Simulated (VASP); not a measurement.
# Al3SiNi (Pm-3m) in VASP: a series of runs, part 2 of 2

VASP 6.6.1.

### Step 3. Relaxation of cell and atoms, PBE

This run uses another cell than the first one, of 19.97 Å³/atom.

INCAR

```
SYSTEM = Al3SiNi
ALGO     = Fast           ! electronic algorithm
EDIFF    = 1E-7           ! SCF threshold, eV
EDIFFG   = -0.01          ! ionic threshold
ENCUT    = 600            ! plane-wave cutoff, eV
GGA      = PE             ! functional
IBRION   = 2              ! ionic algorithm
ISIF     = 3              ! what is computed and relaxed
ISMEAR   = 0              ! smearing method
LASPH    = .True.         ! aspherical terms in the spheres
LCHARG   = .False.        ! write CHGCAR
LREAL    = .False.        ! projectors in reciprocal space
LWAVE    = .False.        ! write WAVECAR
NELM     = 60             ! most SCF steps
NSW      = 100            ! ionic steps
PREC     = Accurate       ! precision mode
SIGMA    = 0.1            ! smearing width, eV
```

KPOINTS

```
k-points
0
Gamma
  8 8 8
  0 0 0
```

POSCAR

```
Al3SiNi
1.0
    4.6392619446      0.0000000000      0.0000000000
    0.0000000000      4.6392619446      0.0000000000
    0.0000000000      0.0000000000      4.6392619446
Al Si Ni
3 1 1
Direct
    0.0000000000      0.5000000000      0.5000000000
    0.5000000000      0.5000000000      0.0000000000
    0.5000000000      0.0000000000      0.5000000000
    0.5000000000      0.5000000000      0.5000000000
    0.0000000000      0.0000000000      0.0000000000
```

Potentials or basis: VASP PAW PBE potentials, release 64 (Al, Si, Ni).

The run is started by

```console
$ cat potpaw_PBE.64/Al/POTCAR potpaw_PBE.64/Si/POTCAR potpaw_PBE.64/Ni/POTCAR > POTCAR
$ mpirun -np 1 vasp_std > vasp.out
```

OUTCAR:

```text
SYSTEM = Al3SiNi
   EDIFF = 1E-7
   EDIFFG = -0.01
   ENCUT = 600
   GGA = PE
   IBRION = 2
   ISIF = 3
   ISMEAR = 0
   LASPH = .True.
   LREAL = .False.
   NELM = 60
   NSW = 100
   PREC = Accurate

 ion  position               nearest neighbor table
   1  0.000  0.500  0.500-   4 2.32   4 2.32   2 3.28   2 3.28   3 3.28   2 3.28   3 3.28   3 3.28
                             2 3.28   3 3.28
   2  0.500  0.500  0.000-   4 2.32   4 2.32   1 3.28   1 3.28   3 3.28   3 3.28   3 3.28   3 3.28
                             1 3.28   1 3.28
   3  0.500  0.000  0.500-   4 2.32   4 2.32   1 3.28   2 3.28   1 3.28   2 3.28   2 3.28   2 3.28
                             1 3.28   1 3.28
   4  0.500  0.500  0.500-   1 2.32   2 2.32   3 2.32   2 2.32   3 2.32   1 2.32
   5  0.000  0.000  0.000-

  LATTYP: Found a simple cubic cell.
 ALAT       =     4.6392619446

  Lattice vectors:

 A1 = (   4.6392619446,   0.0000000000,   0.0000000000)
 A2 = (   0.0000000000,   4.6392619446,   0.0000000000)
 A3 = (   0.0000000000,   0.0000000000,   4.6392619446)

Analysis of symmetry for initial positions (statically):
=====================================================================
 Subroutine PRICEL returns:
 Original cell was already a primitive cell.

 Routine SETGRP: Setting up the symmetry group for a
 simple cubic supercell.

 Subroutine GETGRP returns: Found 48 space group operations
 (whereof 48 operations were pure point group operations)
 out of a pool of 48 trial point group operations.

The static configuration has the point symmetry O_h .

Analysis of symmetry for dynamics (positions and initial velocities):
=====================================================================
 Subroutine PRICEL returns:
 Original cell was already a primitive cell.

 Routine SETGRP: Setting up the symmetry group for a
 simple cubic supercell.

 Subroutine GETGRP returns: Found 48 space group operations
 (whereof 48 operations were pure point group operations)
 out of a pool of 48 trial point group operations.

The dynamic configuration has the point symmetry O_h .

[... 194 lines left out ...]
 number of electron      22.9999988 magnetization

 Free energy of the ion-electron system (eV)
  ---------------------------------------------------
  ext. energy  EPLUGINS =         0.00000000
  ---------------------------------------------------
  free energy    TOTEN  =       -17.76595578 eV

  energy without entropy =      -17.74721386  energy(sigma->0) =      -17.75658482

 E-fermi :   5.1102     XC(G=0):  -9.3890

 val. band max:        5.0908856340   @ k =   0.3750   0.2500   0.2500
 cond. band min:       5.1361583096   @ k =   0.2500   0.1250   0.1250
 fundamental gap:      0.0452726756
 Fermi energy:         5.1101508377

 k-point     1 :       0.0000    0.0000    0.0000
  band No.  band energies     occupation
      1      -5.8399      2.00000
      2       0.9744      2.00000
      3       0.9744      2.00000
      4       0.9744      2.00000
      5       2.0360      2.00000
      6       2.4676      2.00000
      7       2.4676      2.00000
      8       4.4734      2.00000
      9       4.4734      2.00000
     10       4.4734      2.00000
     11       4.8705      1.99930
     12       4.8705      1.99930
     13       7.9720      0.00000
     14       7.9720      0.00000
[... 401 lines left out ...]
      2      -1.3780      2.00000
      3      -0.9907      2.00000
      4       0.9871      2.00000
      5       2.0294      2.00000
      6       3.9882      2.00000
      7       4.0185      2.00000
      8       4.1930      2.00000
      9       4.5426      2.00000
     10       4.5991      2.00000
     11       5.0263      1.76456
     12       5.2757      0.01921
     13       5.6804      0.00000
     14       7.5451      0.00000
     15       7.5827      0.00000

 [... further k-points ...]

------------------------ aborting loop because EDIFF is reached ----------------------------------------

  FORCE on cell =-STRESS in cart. coord.  units (eV):
  Direction    XX          YY          ZZ          XY          YZ          ZX
  --------------------------------------------------------------------------------------
  -------------------------------------------------------------------------------------
  Total       -0.0160095     -0.0160095     -0.0160095     -0.0000000      0.0000000      0.0000000
  in kB       -0.2479676     -0.2479676     -0.2479676     -0.0000000      0.0000000      0.0000000
  external PRESSURE =      -0.2479676 kB  Pullay stress =       0.0000000 kB

 VOLUME and BASIS-vectors are now :
 -----------------------------------------------------------------------------
  energy-cutoff  :      600.00
  volume of cell :      103.44
      direct lattice vectors                 reciprocal lattice vectors
     4.694233734  0.000000000  0.000000000     0.213027313 -0.000000000 -0.000000000
     0.000000000  4.694233734  0.000000000    -0.000000000  0.213027313 -0.000000000
     0.000000000  0.000000000  4.694233734    -0.000000000  0.000000000  0.213027313

 POSITION                                       TOTAL-FORCE (eV/Angst)
 -----------------------------------------------------------------------------------
      0.00000      2.34712      2.34712         0.000000      0.000000      0.000000
      2.34712      2.34712      0.00000         0.000000      0.000000      0.000000
      2.34712      0.00000      2.34712         0.000000      0.000000      0.000000
      2.34712      2.34712      2.34712         0.000000      0.000000      0.000000
      0.00000      0.00000      0.00000        -0.000000     -0.000000      0.000000
 -----------------------------------------------------------------------------------
    total drift:                               -0.000000     -0.000000      0.000000

  FREE ENERGIE OF THE ION-ELECTRON SYSTEM (eV)
  ---------------------------------------------------
  free  energy   TOTEN  =       -17.7659557771 eV

  energy  without entropy=      -17.7472138572  energy(sigma->0) =      -17.75658482

 reached required accuracy - stopping structural energy minimisation
```

Wall time 2.6 min (1 thread of Intel Xeon Platinum 8488C (Sapphire Rapids), shared host); peak memory 0.29 GiB.

Results:

```
Free energy                           : -17.7660 eV
Relaxed volume                        : 20.69 Å³/atom
Relaxed cell                          : a = 4.694 Å, b = 4.694 Å, c = 4.694 Å, α = 90.00°, β = 90.00°, γ = 90.00°
Space group after relaxing (to 0.1 Å) : Pm-3m (No. 221)
Energy gained by relaxing             : 4.2 meV/atom
Ionic steps                           : 2
Pressure after relaxing               : 0.0 GPa
Band gap on the k mesh                : zero (an odd number of electrons rules out a gap without spin polarisation)
```

The path:
| step | energy change (eV) | largest force (eV/Å) | pressure (GPa) | volume (Å³) |
| --- | --- | --- | --- | --- |
| 1 | 0.0000 | 0.0000 | 1.97 | 99.85 |
| 2 | -0.0210 | 0.0000 | -0.02 | 103.44 |

Final structure:
```yaml
crystal:
  lattice:
    - [4.69423, 0.00000, 0.00000]
    - [0.00000, 4.69423, 0.00000]
    - [0.00000, 0.00000, 4.69423]
  atoms:
    - { symbol: Al, position: [0.00000, 0.50000, 0.50000] }
    - { symbol: Al, position: [0.50000, 0.50000, 0.00000] }
    - { symbol: Al, position: [0.50000, 0.00000, 0.50000] }
    - { symbol: Si, position: [0.50000, 0.50000, 0.50000] }
    - { symbol: Ni, position: [0.00000, 0.00000, 0.00000] }
```

Levels at points of the mesh, in eV from the Fermi level:
| k point | band 8 | band 9 | band 10 | band 11 | band 12 | band 13 | band 14 | band 15 |
| --- | --- | --- | --- | --- | --- | --- | --- | --- |
| (0.00, 0.00, 0.00) | -0.64 | -0.64 | -0.64 | -0.24 | -0.24 | 2.86 | 2.86 | 2.86 |
| (0.50, 0.00, 0.00) | -0.60 | -0.55 | -0.55 | -0.54 | -0.37 | 0.22 | 0.22 | 2.20 |
| (0.50, 0.50, 0.00) | -0.97 | -0.53 | -0.50 | -0.04 | 1.27 | 1.27 | 1.57 | 1.57 |
| (0.50, 0.50, 0.50) | -0.79 | -0.49 | -0.49 | -0.47 | -0.47 | -0.47 | 3.97 | 3.97 |

The gap in the log of VASP goes by the Fermi energy; the results here count the filled bands.